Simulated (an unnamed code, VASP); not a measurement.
## Si2W3 in VASP and in the unnamed code

```
Si W
1.0
     6.63003    0.00000    0.00000
     0.00000    6.63003    0.00000
     0.00000    0.00000    3.31232
Si W
4 6
Cartesian
  0.8900 4.2050 0.1800
  5.7401 2.4250 0.0000
  4.2050 5.7401 0.0000
  2.4250 0.8900 0.0000
  3.3150 3.3150 0.0000
  0.0000 0.0000 0.0000
  4.3726 1.0576 1.6562
  2.2574 5.5725 1.6562
  1.0576 2.2574 1.6562
  5.5725 4.3726 1.6562
```

Alike in both runs: task single point; functional PBE; k mesh 6 × 6 × 12; occupations gaussian, width 0.15 eV; no spin polarisation.

|  | VASP | unnamed code |
| --- | --- | --- |
| version | VASP 6.6.1 | unnamed code |
| potentials or method | VASP PAW PBE potentials, release 64 (Si, W_sv) | scalar-relativistic, plane waves, PAW |
| plane-wave cutoff (eV) | 520 | 420 |
| valence electrons in the cell | 100 | 100 |

VASP gave:

| Property | Result |
| --- | --- |
| gap on the k mesh at the Fermi level (eV) | none |
| pressure (GPa) | 0.8 |
| traceless stress, the component that is largest in VASP (GPa) | 0.21 |
| rms of the force components (eV/Å) | 0.476 |

Q: Estimate the unnamed code's values.

A: gap on the k mesh at the Fermi level (eV): none; pressure (GPa): 0.6; traceless stress, the component that is largest in VASP (GPa): 0.21; rms of the force components (eV/Å): 0.476.

Atom by atom the forces differ by 0.004 eV/Å (rms over components). A gap of «none» marks a metal or a gap that the smearing closes.

Neither program's run includes spin-orbit coupling.

Cost of the runs:

|  | VASP | unnamed code |
| --- | --- | --- |
| wall time | not given | 114 s |
| run on | 1 core | 2 threads |
| processor | AMD EPYC 9755 | Intel Xeon at 2.5 GHz (Skylake/Cascade Lake) |
| launch command | `mpirun -np 1 vasp_std > vasp.out` | `dft run input.yaml --threads 2 --pin off --max-ram 5120MiB --backend cpu --events-out ev --progress --plain --runs-dir out` |

Each run was timed once on a host shared with other jobs, which can slow it. A time includes anything else that the run computed. The unnamed code was a development build.
